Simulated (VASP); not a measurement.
Input of a VASP 6.6.1 run:

INCAR

```
SYSTEM = TiGePd3
  ALGO = Normal
  EDIFF = 1E-6
  EDIFFG = -0.01
  ENCUT = 600
  GGA = PE
  IBRION = 2
  ISIF = 3
  ISMEAR = 0
  ISPIN = 2
  KPAR = 4
  LASPH = .TRUE.
  LCHARG = .FALSE.
  LMAXMIX = 4
  LORBIT = 11
  LREAL = .FALSE.
  LWAVE = .FALSE.
  MAGMOM = 1.53 0 0 0 0
  NELM = 150
  NSW = 100
  PREC = Accurate
  SIGMA = 0.1
```

Contents of KPOINTS:

```
k-points
0
G
  8 8 8
  0 0 0
```

Contents of POSCAR:

```
TiGePd3
1.0
    4.5883280679      0.0000000000      0.0000000000
    0.0000000000      4.5883280679      0.0000000000
    0.0000000000      0.0000000000      4.5883280679
Ti Ge Pd
1 1 3
Direct
    0.0000000000      0.0000000000      0.0000000000
    0.5000000000      0.5000000000      0.5000000000
    0.0000000000      0.5000000000      0.5000000000
    0.5000000000      0.0000000000      0.5000000000
    0.5000000000      0.5000000000      0.0000000000
```

Potentials or basis: VASP PAW PBE potentials, release 64 (Ti_sv, Ge_d, Pd).

The run is started by

```bash
$ cat potpaw_PBE.64/Ti_sv/POTCAR potpaw_PBE.64/Ge_d/POTCAR potpaw_PBE.64/Pd/POTCAR > POTCAR
$ mpirun -np 4 vasp_std > vasp.out
```

Question: What does it give for the band gap on the k mesh?

Answer: Zero (filled and empty bands overlap).

Question: Estimate the relaxed cell.

Answer: a = 4.594 Å, b = 4.594 Å, c = 4.594 Å, α = 90.00°, β = 90.00°, γ = 90.00°.

Step by step:
```tsv
step	energy change (eV)	largest force (eV/Å)	pressure (GPa)	volume (Å³)
1	0.0000	0.0000	0.40	96.60
2	0.0000	0.0000	-0.35	97.27
3	-0.0004	0.0000	0.00	96.93
```

Timing: the PBE cell relaxation behind this (5 atoms in its input) took 5.5 min on 4 MPI ranks of virtual AMD Turin. The host was shared, so the time is rough.
